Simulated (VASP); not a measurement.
# MgSe (P6_3mc) in VASP: notebook, part 2 of 3

VASP 6.6.1. Earlier steps stand in the parts before.

## 3. Electric field gradients, PBEsol (equal xx and yy strain of +1 %)

Contents of INCAR:

```
PREC = Accurate
ENCUT = 520
EDIFF = 1E-8
ISMEAR = -1
SIGMA = 0.01
LREAL = F
LASPH = T
NELM = 120
ALGO = Normal
ISIF = 2
LWAVE = F
LCHARG = F
GGA = PS
LEFG = T
NBANDS = 16
GGA_COMPAT = F
```

Contents of KPOINTS:

```
regular mesh
0
Gamma
  7 7 4
```

Contents of POSCAR:

```
MgSe
1.0
    4.2636818855      0.0000000000      0.0000000000
   -2.1318409427      3.6924568265      0.0000000000
    0.0000000000      0.0000000000      6.8167178300
Mg Se
2 2
Direct
    0.6666666667      0.3333333333      0.4983122400
    0.3333333333      0.6666666667      0.9983122400
    0.6666666667      0.3333333333      0.8766877600
    0.3333333333      0.6666666667      0.3766877600
```

Potentials or basis: VASP PAW PBE potentials, release 64 (Mg, Se).

Launch:

```
> cat potpaw_PBE.64/Mg/POTCAR potpaw_PBE.64/Se/POTCAR > POTCAR
> mpirun -np 1 vasp_std > vasp.out
```

OUTCAR:

```text
PREC = Accurate
   ENCUT = 520
   EDIFF = 1E-8
   ISMEAR = -1
   LREAL = F
   LASPH = T
   NELM = 120
   ISIF = 2
   GGA = PS

 ion  position               nearest neighbor table
   1  0.667  0.333  0.498-   3 2.58   4 2.60   4 2.60   4 2.60
   2  0.333  0.667  0.998-   4 2.58   3 2.60   3 2.60   3 2.60
   3  0.667  0.333  0.877-   1 2.58   2 2.60   2 2.60   2 2.60
   4  0.333  0.667  0.377-   2 2.58   1 2.60   1 2.60   1 2.60

  LATTYP: Found a hexagonal cell.
 ALAT       =     4.2636818855
 C/A-ratio  =     1.5987866856

  Lattice vectors:

 A1 = (   4.2636818855,   0.0000000000,   0.0000000000)
 A2 = (  -2.1318409427,   3.6924568265,   0.0000000000)
 A3 = (   0.0000000000,   0.0000000000,   6.8167178300)

Analysis of symmetry for initial positions (statically):
=====================================================================
 Subroutine PRICEL returns:
 Original cell was already a primitive cell.

 Routine SETGRP: Setting up the symmetry group for a
 hexagonal supercell.

 Subroutine GETGRP returns: Found 12 space group operations
 (whereof  6 operations were pure point group operations)
 out of a pool of 24 trial point group operations.

The static configuration has the point symmetry C_3v.
 The point group associated with its full space group is C_6v.

Analysis of symmetry for dynamics (positions and initial velocities):
=====================================================================
 Subroutine PRICEL returns:
 Original cell was already a primitive cell.

 Routine SETGRP: Setting up the symmetry group for a
 hexagonal supercell.

 Subroutine GETGRP returns: Found 12 space group operations
 (whereof  6 operations were pure point group operations)
 out of a pool of 24 trial point group operations.

The dynamic configuration has the point symmetry C_3v.
 The point group associated with its full space group is C_6v.

 Subroutine INISYM returns: Found 12 space group operations
 (whereof  6 operations are pure point group operations),
 and found     1 'primitive' translations

----------------------------------------------------------------------------------------

                                     Primitive cell

  volume of cell :     107.3187

  direct lattice vectors                    reciprocal lattice vectors
     4.263681885  0.000000000  0.000000000     0.234539074  0.135411197  0.000000000
    -2.131840943  3.692456826  0.000000000     0.000000000  0.270822395  0.000000000
     0.000000000  0.000000000  6.816717830     0.000000000  0.000000000  0.146698165

  length of vectors
     4.263681885  4.263681885  6.816717830     0.270822395  0.270822395  0.146698165

  position of ions in fractional coordinates (direct lattice)
     0.666666667  0.333333333  0.498312240
     0.333333333  0.666666667  0.998312240
     0.666666667  0.333333333  0.876687760
     0.333333333  0.666666667  0.376687760

  ion indices of the primitive-cell ions
   primitive index   ion index
[... 89 lines left out ...]
   EFERMI =   0.00;   METHOD = LEGACY
   ISMEAR =    -1;   SIGMA  =   0.01  broadening in eV -4-tet -1-fermi 0-gaus
   EFERMI_NEDOS =   21; number of points for ismear=-14 and -15
   IALGO  =     38    algorithm
   IMIX   =      4    mixing-type and parameters
     AMIX     =   0.40;   BMIX     =  1.00
     AMIX_MAG =   1.60;   BMIX_MAG =  1.00
  volume/ion in A,a.u.               =      26.83       181.06
  Fermi-wavevector in a.u.,A,eV,Ry     =   0.868073  1.640420 10.252683  0.753551
  Thomas-Fermi vector in A             =   1.986699
   LORBIT       =      0    0 simple, 1 ext, 2 COOP (PROOUT), +10 PAW based schemes
   GGA     = PS    functional components
   LHFCALC =     F    Hartree Fock is set to
   AEXX    =    0.0000 exact exchange contribution
   IVDW    =     0    specifies the selected vdW correction
   LEPSILON=     F    determine dielectric tensor
   LRPA    =     F    only Hartree local field effects (RPA)
 non-spin polarized calculation
  energy-cutoff  :      520.00
  volume of cell :      107.32
 maximum number of plane-waves:      2906
 NGX is ok and might be reduce to    32
   NGX = 15   NGY = 15   NGZ = 25

 number of electron      15.9999999 magnetization

 Free energy of the ion-electron system (eV)
  ---------------------------------------------------
  ext. energy  EPLUGINS =         0.00000000
  ---------------------------------------------------
  free energy    TOTEN  =       -16.02318083 eV

  energy without entropy =      -16.02318083  energy(sigma->0) =      -16.02318083

 E-fermi :   0.7489     XC(G=0):  -8.2676

 val. band max:        0.5407814373   @ k =   0.0000   0.0000   0.0000
 cond. band min:       2.9613696038   @ k =   0.0000   0.0000   0.0000
 fundamental gap:      2.4205881665
 Fermi energy:         0.7488971249

 k-point     1 :       0.0000    0.0000    0.0000
  band No.  band energies     occupation
      1     -11.1046      2.00000
      2     -10.5330      2.00000
      3      -2.6970      2.00000
      4       0.0051      2.00000
      5       0.0051      2.00000
      6       0.4563      2.00000
[... 433 lines left out ...]
      3      -2.3391      2.00000
      4      -2.3391      2.00000
      5      -1.2655      2.00000
      6      -1.2655      2.00000
[... 8 lines left out ...]
     15       8.7790      0.00000
     16       8.7790      0.00000

------------------------ aborting loop because EDIFF is reached ----------------------------------------

  FORCE on cell =-STRESS in cart. coord.  units (eV):
  Direction    XX          YY          ZZ          XY          YZ          ZX
  --------------------------------------------------------------------------------------
  -------------------------------------------------------------------------------------
  Total       -0.9327275     -0.9327275     -0.4516858     -0.0000000      0.0000000      0.0000000
  in kB      -13.9248276    -13.9248276     -6.7432847     -0.0000000      0.0000000      0.0000000
  external PRESSURE =     -11.5309800 kB  Pullay stress =       0.0000000 kB

 VOLUME and BASIS-vectors are now :
 -----------------------------------------------------------------------------
  energy-cutoff  :      520.00
  volume of cell :      107.32
      direct lattice vectors                 reciprocal lattice vectors
     4.263681885  0.000000000  0.000000000     0.234539074  0.135411197  0.000000000
    -2.131840943  3.692456826  0.000000000     0.000000000  0.270822395  0.000000000
     0.000000000  0.000000000  6.816717830     0.000000000  0.000000000  0.146698165

 POSITION                                       TOTAL-FORCE (eV/Angst)
 -----------------------------------------------------------------------------------
      2.13184      1.23082      3.39685        -0.000000     -0.000000     -0.073572
     -0.00000      2.46164      6.80521        -0.000000     -0.000000     -0.073572
      2.13184      1.23082      5.97613         0.000000     -0.000000      0.073572
     -0.00000      2.46164      2.56777        -0.000000      0.000000      0.073572
 -----------------------------------------------------------------------------------
    total drift:                               -0.000000     -0.000000     -0.000323

  FREE ENERGIE OF THE ION-ELECTRON SYSTEM (eV)
  ---------------------------------------------------
  free  energy   TOTEN  =       -16.0231808296 eV

  energy  without entropy=      -16.0231808296  energy(sigma->0) =      -16.02318083

 Electric field gradients (V/A^2)
---------------------------------------------------------------------
 ion       V_xx      V_yy      V_zz      V_xy      V_xz      V_yz
---------------------------------------------------------------------
   1       0.131     0.131    -0.261     0.000    -0.000     0.000
   2       0.131     0.131    -0.261     0.000     0.000    -0.000
   3       2.692     2.692    -5.384    -0.000    -0.000     0.000
   4       2.692     2.692    -5.384    -0.000     0.000    -0.000
---------------------------------------------------------------------

 Electric field gradients after diagonalization (V/A^2)
 (convention: |V_zz| > |V_xx| > |V_yy|)
----------------------------------------------------------------------
 ion       V_xx      V_yy      V_zz     asymmetry (V_yy - V_xx)/ V_zz
----------------------------------------------------------------------
   1       0.131     0.131    -0.261       0.000
   2       0.131     0.131    -0.261       0.000
   3       2.692     2.691    -5.384       0.000
   4       2.692     2.691    -5.384       0.000
----------------------------------------------------------------------

           NMR quadrupolar parameters

 Cq : quadrupolar parameter    Cq=e*Q*V_zz/h
 eta: asymmetry parameters     (V_yy - V_xx)/ V_zz
 Q  : nuclear electric quadrupole moment in mb (millibarn)
----------------------------------------------------------------------
 ion       Cq(MHz)       eta       Q (mb)
----------------------------------------------------------------------
   1      -0.001       0.000       1.000
   2      -0.001       0.000       1.000
   3      -0.013       0.000       1.000
   4      -0.013       0.000       1.000
----------------------------------------------------------------------
```

It took 47 s on 1 thread of Intel Xeon 6975P-C, shared host; peak memory 0.24 GiB.

What came out:

| Item | Value |
| --- | --- |
| Free energy | -16.0232 eV |
| Pressure | -1.2 GPa |
| Largest force | 0.074 eV/Å |
| Band gap on the k mesh | 2.42 eV, direct |

Forces in eV/Å, atoms in the order of the input:
```
Mg   0.000  0.000 -0.074
Mg   0.000  0.000 -0.074
Se   0.000  0.000  0.074
Se   0.000  0.000  0.074
```

Electric field gradients, principal values (V/Å²):
```csv
atom,least,middle,greatest (by size)
1 Mg,0.131,0.131,-0.261
2 Mg,0.131,0.131,-0.261
3 Se,2.691,2.692,-5.384
4 Se,2.691,2.692,-5.384
```

Caveat: the cell differs from its parent crystal (equal xx and yy strain of +1 %); without QUAD_EFG the Cq values of the log hold for a quadrupole moment of 1 mb, not for the nuclei; the PAW data sets were made with another functional, which shifts forces and pressure a little.

## 4. Electric field gradients, PBEsol (equal xx and yy strain of +3 %)

Contents of INCAR:

```
PREC = Accurate
ENCUT = 520
EDIFF = 1E-8
ISMEAR = -1
SIGMA = 0.01
LREAL = False
LASPH = True
NELM = 120
ALGO = Normal
ISIF = 2
LWAVE = False
LCHARG = False
GGA = PS
LEFG = True
NBANDS = 16
GGA_COMPAT = False
```

KPOINTS is that of step 3.

POSCAR, as its differences from that of step 3:

```diff
@@ -2,4 +2,4 @@
 1.0
-    4.2636818855      0.0000000000      0.0000000000
-   -2.1318409427      3.6924568265      0.0000000000
+    4.3481112297      0.0000000000      0.0000000000
+   -2.1740556149      3.7655747834      0.0000000000
     0.0000000000      0.0000000000      6.8167178300
```

Potentials or basis: VASP PAW PBE potentials, release 64 (Mg, Se).

Launch:

```
> cat potpaw_PBE.64/Mg/POTCAR potpaw_PBE.64/Se/POTCAR > POTCAR
> mpirun -np 1 vasp_std > vasp.out
```

OUTCAR:

```text
PREC = Accurate
   ENCUT = 520
   EDIFF = 1E-8
   ISMEAR = -1
   LREAL = False
   LASPH = True
   NELM = 120
   ISIF = 2
   GGA = PS

 ion  position               nearest neighbor table
   1  0.667  0.333  0.498-   3 2.58   4 2.64   4 2.64   4 2.64
   2  0.333  0.667  0.998-   4 2.58   3 2.64   3 2.64   3 2.64
   3  0.667  0.333  0.877-   1 2.58   2 2.64   2 2.64   2 2.64
   4  0.333  0.667  0.377-   2 2.58   1 2.64   1 2.64   1 2.64

  LATTYP: Found a hexagonal cell.
 ALAT       =     4.3481112297
 C/A-ratio  =     1.5677422839

  Lattice vectors:

 A1 = (   4.3481112297,   0.0000000000,   0.0000000000)
 A2 = (  -2.1740556149,   3.7655747834,   0.0000000000)
 A3 = (   0.0000000000,   0.0000000000,   6.8167178300)

Analysis of symmetry for initial positions (statically):
=====================================================================
 Subroutine PRICEL returns:
 Original cell was already a primitive cell.

 Routine SETGRP: Setting up the symmetry group for a
 hexagonal supercell.

 Subroutine GETGRP returns: Found 12 space group operations
 (whereof  6 operations were pure point group operations)
 out of a pool of 24 trial point group operations.

The static configuration has the point symmetry C_3v.
 The point group associated with its full space group is C_6v.

Analysis of symmetry for dynamics (positions and initial velocities):
=====================================================================
 Subroutine PRICEL returns:
 Original cell was already a primitive cell.

 Routine SETGRP: Setting up the symmetry group for a
 hexagonal supercell.

 Subroutine GETGRP returns: Found 12 space group operations
 (whereof  6 operations were pure point group operations)
[... 617 lines left out ...]

  FORCE on cell =-STRESS in cart. coord.  units (eV):
  Direction    XX          YY          ZZ          XY          YZ          ZX
  --------------------------------------------------------------------------------------
  -------------------------------------------------------------------------------------
  Total       -2.3302753     -2.3302753     -0.9219567      0.0000000     -0.0000000      0.0000000
  in kB      -33.4511129    -33.4511129    -13.2346924      0.0000000     -0.0000000      0.0000000
  external PRESSURE =     -26.7123061 kB  Pullay stress =       0.0000000 kB

 VOLUME and BASIS-vectors are now :
 -----------------------------------------------------------------------------
  energy-cutoff  :      520.00
  volume of cell :      111.61
      direct lattice vectors                 reciprocal lattice vectors
     4.348111230  0.000000000  0.000000000     0.229984917  0.132781854  0.000000000
    -2.174055615  3.765574783  0.000000000     0.000000000  0.265563707  0.000000000
     0.000000000  0.000000000  6.816717830     0.000000000  0.000000000  0.146698165

 POSITION                                       TOTAL-FORCE (eV/Angst)
 -----------------------------------------------------------------------------------
      2.17406      1.25519      3.39685         0.000000     -0.000000     -0.171254
     -0.00000      2.51038      6.80521         0.000000     -0.000000     -0.171254
      2.17406      1.25519      5.97613         0.000000     -0.000000      0.171254
     -0.00000      2.51038      2.56777        -0.000000      0.000000      0.171254
 -----------------------------------------------------------------------------------
    total drift:                               -0.000000     -0.000000     -0.000011

  FREE ENERGIE OF THE ION-ELECTRON SYSTEM (eV)
  ---------------------------------------------------
  free  energy   TOTEN  =       -15.9587267155 eV

  energy  without entropy=      -15.9587267155  energy(sigma->0) =      -15.95872672

 Electric field gradients (V/A^2)
---------------------------------------------------------------------
 ion       V_xx      V_yy      V_zz      V_xy      V_xz      V_yz
---------------------------------------------------------------------
   1       1.117     1.117    -2.233     0.000     0.000    -0.000
   2       1.117     1.117    -2.233     0.000    -0.000     0.000
   3       6.789     6.788   -13.577    -0.000     0.000    -0.000
   4       6.789     6.788   -13.577    -0.000    -0.000     0.000
---------------------------------------------------------------------

 Electric field gradients after diagonalization (V/A^2)
 (convention: |V_zz| > |V_xx| > |V_yy|)
----------------------------------------------------------------------
 ion       V_xx      V_yy      V_zz     asymmetry (V_yy - V_xx)/ V_zz
----------------------------------------------------------------------
   1       1.117     1.117    -2.233       0.000
   2       1.117     1.117    -2.233       0.000
   3       6.789     6.788   -13.577       0.000
   4       6.789     6.788   -13.577       0.000
----------------------------------------------------------------------

           NMR quadrupolar parameters

 Cq : quadrupolar parameter    Cq=e*Q*V_zz/h
 eta: asymmetry parameters     (V_yy - V_xx)/ V_zz
 Q  : nuclear electric quadrupole moment in mb (millibarn)
----------------------------------------------------------------------
 ion       Cq(MHz)       eta       Q (mb)
----------------------------------------------------------------------
   1      -0.005       0.000       1.000
   2      -0.005       0.000       1.000
   3      -0.033       0.000       1.000
   4      -0.033       0.000       1.000
----------------------------------------------------------------------
```

OSZICAR:

```text
N       E                     dE             d eps       ncg     rms          rms(c)
DAV:   1     0.608611628567E+02    0.60861E+02   -0.55342E+03   768   0.780E+02
DAV:   2    -0.103309392818E+02   -0.71192E+02   -0.64554E+02  1080   0.125E+02
DAV:   3    -0.166359104575E+02   -0.63050E+01   -0.62747E+01   952   0.413E+01
DAV:   4    -0.167045687527E+02   -0.68658E-01   -0.68647E-01   936   0.518E+00
DAV:   5    -0.167051748355E+02   -0.60608E-03   -0.60607E-03   984   0.510E-01    0.405E+00
DAV:   6    -0.160363044520E+02    0.66887E+00   -0.82644E-01   840   0.395E+00    0.238E+00
DAV:   7    -0.159553872474E+02    0.80917E-01   -0.31780E-01   976   0.243E+00    0.126E+00
DAV:   8    -0.159591252830E+02   -0.37380E-02   -0.15919E-02   832   0.705E-01    0.402E-01
DAV:   9    -0.159585768519E+02    0.54843E-03   -0.59621E-04  1000   0.141E-01    0.215E-01
DAV:  10    -0.159587269871E+02   -0.15014E-03   -0.10902E-03   832   0.139E-01    0.391E-02
DAV:  11    -0.159587237629E+02    0.32242E-05   -0.64893E-05   944   0.390E-02    0.273E-02
DAV:  12    -0.159587265529E+02   -0.27901E-05   -0.82083E-06   928   0.139E-02    0.296E-03
DAV:  13    -0.159587268057E+02   -0.25280E-06   -0.22278E-06   904   0.692E-03    0.345E-03
DAV:  14    -0.159587267244E+02    0.81383E-07   -0.20657E-07   968   0.223E-03    0.164E-03
DAV:  15    -0.159587267155E+02    0.88376E-08   -0.72177E-08   960   0.121E-03
   1 F= -.15958727E+02 E0= -.15958727E+02  d E =-.806721E-11
```

stdout:

```text
POSCAR found type information on POSCAR MgSe
 POSCAR found :  2 types and       4 ions
 scaLAPACK will be used
 -----------------------------------------------------------------------------
|                                                                             |
|                                                                             |
|     You enforced a specific xc type in the INCAR file but a different       |
|     I HOPE YOU KNOW WHAT YOU ARE DOING!                                     |
|                                                                             |
 -----------------------------------------------------------------------------

 LDA part: xc-table for (Slater+PW92), standard interpolation
 POSCAR, INCAR and KPOINTS ok, starting setup
 FFT: planning ... GRIDC
 FFT: planning ... GRID_SOFT
 FFT: planning ... GRID
 WAVECAR not read
 entering main loop
ion   1

ion   2

ion   3

ion   4
```

Wall time 48 s (1 thread of Intel Xeon 6975P-C, shared host); peak memory 0.24 GiB.

Results:

- Free energy: -15.9587 eV
- Pressure: -2.7 GPa
- Largest force: 0.171 eV/Å
- Band gap on the k mesh: 2.23 eV, direct

Forces in eV/Å, atoms in the order of the input:
```
Mg   0.000  0.000 -0.171
Mg   0.000  0.000 -0.171
Se   0.000  0.000  0.171
Se   0.000  0.000  0.171
```

Stress tensor (GPa, compression positive):
```
-3.35  0.00  0.00
 0.00 -3.35  0.00
 0.00  0.00 -1.32
```

Electric field gradients, principal values (V/Å²):
```tsv
atom	least	middle	greatest (by size)
1 Mg	1.117	1.117	-2.233
2 Mg	1.117	1.117	-2.233
3 Se	6.788	6.789	-13.577
4 Se	6.788	6.789	-13.577
```

Caveat: the cell differs from its parent crystal (equal xx and yy strain of +3 %); without QUAD_EFG the Cq values of the log hold for a quadrupole moment of 1 mb, not for the nuclei; the PAW data sets were made with another functional, which shifts forces and pressure a little.

[end of part 2 of 3]
